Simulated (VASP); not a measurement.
C, 4 atoms in the cell. The typed cell holds 4 atoms: a = 2.459 Å, b = 2.459 Å, c = 7.378 Å, α = 90.00°, β = 90.00°, γ = 119.99°. 

| Quantity | Value |
| --- | --- |
| Program | VASP 6.6.1 |
| Task | single point |
| Functional | PBEsol |
| Potentials or basis | VASP PAW PBE potentials, release 64 (C) |
| Cutoff | 600 eV |
| k mesh | 18 × 18 × 6 |
| Occupations | gaussian, width 0.15 eV |
| Spin | no spin polarisation |
| Dipole correction | no |
| Further INCAR settings | ALGO = Normal; EDIFF = 1e-06; NBANDS = 16 |

Potentials or basis: VASP PAW PBE potentials, release 64 (C).

Command:

```console
$ cat potpaw_PBE.64/C/POTCAR > POTCAR
$ mpirun -np 1 vasp_std > vasp.out
```

Hardware: 1 thread of AMD EPYC 9755 128-Core Processor, with other jobs on the host.

Question: How long does it take, and how much memory?

Answer: Wall time 14 min on 1 thread of AMD EPYC 9755 128-Core Processor, with other jobs on the host, peak memory 0.55 GiB. Counts: scf iterations 13, k points 976.
